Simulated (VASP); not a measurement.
Wanted: the native input for a VASP 6.6.1 run.

| Property | Result |
| --- | --- |
| Task | single point |
| Functional | PBE |
| Potentials or basis | VASP PAW PBE potentials, release 64 (In_d) |
| Cutoff | 520 eV |
| k mesh | 9 × 9 × 5 |
| Occupations | gaussian, width 0.1 eV |
| Spin | no spin polarisation |
| Dipole correction | no |
| Further INCAR settings | ALGO = Fast; EDIFF = 1e-06; NBANDS = 20 |

The structure of In lies in POSCAR:

```
In
1.0
    3.3354847820      0.0000000000      0.0000000000
   -1.6677423910      2.8886145552      0.0000000000
    0.0000000000      0.0000000000      5.5091429200
In
2
Direct
    0.6666666667      0.3333333333      0.7500000000
    0.3333333333      0.6666666667      0.2500000000
```

This isn't the form of In at room conditions, which is tetragonal.

These files were run (other wordings do the same):

INCAR

```
PREC = Accurate
ENCUT = 520
EDIFF = 1E-6
ISMEAR = 0
SIGMA = 0.1
LREAL = False
LASPH = True
NELM = 100
ALGO = Fast
ISIF = 2
LWAVE = False
LCHARG = True
GGA = PE
LELF = True
LVHAR = True
NBANDS = 20
```

KPOINTS

```
Automatic mesh
0
Gamma
  9 9 5
```

Potentials or basis: VASP PAW PBE potentials, release 64 (In_d).

Run with:

```bash
$ cat potpaw_PBE.64/In_d/POTCAR > POTCAR
$ mpirun -np 1 vasp_std > vasp.out
```

Results of the run:

```yaml
Pressure: 1.4 GPa
Band_gap_on_the_k_mesh: zero (bands 13 and 14 overlap by 4.01 eV)
```

Caveat: spin-orbit coupling is left out, which moves the levels of the heavy elements.

Run time: 20 s on 1 thread of Intel(R) Xeon(R) 6975P-C (Granite Rapids), with other jobs on the host, peak memory 0.18 GiB.
